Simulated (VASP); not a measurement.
Mg7Se:

```
Mg Se
1.0
     6.31402    0.00000    0.00000
    -3.15701    5.46810    0.00000
     0.00000    0.00000    4.72301
Mg Se
7 1
Direct
  0.31344 0.00000 0.50000
  0.00000 0.31344 0.50000
  0.68656 0.68656 0.50000
  0.68656 0.00000 0.50000
  0.00000 0.68656 0.50000
  0.31344 0.31344 0.50000
  0.00000 0.00000 0.00000
  0.00000 0.00000 0.50000
```

The cell was generated, and may not be a known phase.

* Program: VASP 6.6.1
* Task: relaxation of cell and atoms
* Functional: PBE
* Potentials or basis: VASP PAW PBE potentials, release 64 (Mg, Se)
* Cutoff: 600 eV
* k mesh: 3 × 3 × 4
* Occupations: gaussian, width 0.2 eV
* Spin: no spin polarisation

At the start: pressure 68.7 GPa; volume 20.38 Å³/atom.

Task: How do energy, volume and symmetry change on relaxing?

Result: Over 11 steps the energy falls by 3692.0 meV/atom and the volume is 43.26 Å³/atom (+112.2 %); space group P6/mmm (No. 191, to 0.1 Å) before and after.

The path:
```tsv
step	energy change (eV)	largest force (eV/Å)	pressure (GPa)	volume (Å³)
1	0.0000	13.4443	68.68	163.06
2	-10.2407	13.8265	5.62	444.12
3	-13.6165	12.2919	5.56	405.21
4	-15.9724	11.1823	5.60	375.67
5	-21.7613	7.3548	9.89	257.25
6	-29.3331	0.4950	-0.72	370.44
7	-29.3357	0.4673	-0.78	372.72
8	-29.4274	0.3946	-0.46	359.62
9	-29.4928	0.2382	0.27	338.22
10	-29.5173	0.1540	0.18	340.90
11	-29.5362	0.0198	0.05	346.10
```

Final structure:
```cif
data_structure
_symmetry_space_group_name_H-M 'P 1'
_symmetry_Int_Tables_number 1
_cell_length_a 9.1946
_cell_length_b 9.1946
_cell_length_c 4.7272
_cell_angle_alpha 90.000
_cell_angle_beta 90.000
_cell_angle_gamma 120.000
_cell_volume 346.10
loop_
_atom_site_label
_atom_site_type_symbol
_atom_site_fract_x
_atom_site_fract_y
_atom_site_fract_z
_atom_site_occupancy
Mg1 Mg 0.33499 0.00000 0.50000 1
Mg2 Mg 0.00000 0.33499 0.50000 1
Mg3 Mg 0.66501 0.66501 0.50000 1
Mg4 Mg 0.66501 0.00000 0.50000 1
Mg5 Mg 0.00000 0.66501 0.50000 1
Mg6 Mg 0.33499 0.33499 0.50000 1
Mg7 Mg 0.00000 0.00000 0.00000 1
Se1 Se 0.00000 0.00000 0.50000 1
```

Caveat: the k points lie up to 0.33 Å⁻¹ apart in the final cell, too coarse for converged energies and pressures of a metal; the volume moved by over 15 % at a fixed basis, so the end points are rough.

Time and hardware: the PBE cell relaxation behind this (8 atoms in its input) took 7.5 min of wall time on one MPI rank of Intel Xeon 8481C. Launch command: `mpirun -np 1 vasp_std > vasp.out`. The host was shared with other jobs.
